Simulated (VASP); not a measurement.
A run of VASP 6.6.1 is set up as follows.

File INCAR:

```
  PREC = Accurate
  ENCUT = 500
  EDIFF = 1E-6
  ISMEAR = 0
  SIGMA = 0.1
  LREAL = False
  LASPH = True
  NELM = 120
  ALGO = Normal
  ISIF = 2
  LWAVE = False
  LCHARG = False
  GGA = PE
  IVDW = 12
  NBANDS = 42
  GGA_COMPAT = False
```

KPOINTS

```
regular mesh
0
Gamma
  6 6 8
```

Contents of POSCAR:

```
GeSe3
1.0
    6.0398006772      0.0000000000      0.0000000000
   -3.0199003386      5.2306208202      0.0000000000
    0.0000000000      0.0000000000      5.4146074253
Ge Se
2 6
Direct
    0.3333333333      0.6666666667      0.2500000000
    0.6666666667      0.3333333333      0.7500000000
    0.8223925856      0.6447851711      0.2500000000
    0.1776074144      0.8223925856      0.7500000000
    0.3552148289      0.1776074144      0.2500000000
    0.1776074144      0.3552148289      0.7500000000
    0.8223925856      0.1776074144      0.2500000000
    0.6447851711      0.8223925856      0.7500000000
```

Potentials or basis: VASP PAW PBE potentials, release 64 (Ge_d, Se).

Command:

```bash
$ cat potpaw_PBE.64/Ge_d/POTCAR potpaw_PBE.64/Se/POTCAR > POTCAR
$ mpirun -np 1 vasp_std > vasp.out
```

(1) Estimate the pressure.

(2) Estimate the dispersion energy per atom.

(3) Estimate the largest force.

(4) Estimate the band gap on the k mesh.

Answers

(1) -0.9 GPa.

(2) -0.383 eV.

(3) 0.074 eV/Å.

(4) zero (bands 32 and 33 overlap by 2.16 eV).

Run time: the PBE+D3(BJ) single point behind this (8 atoms in its input) needed 4.2 min of wall time on one MPI rank of Intel Xeon 8481C. The host was shared with other jobs.
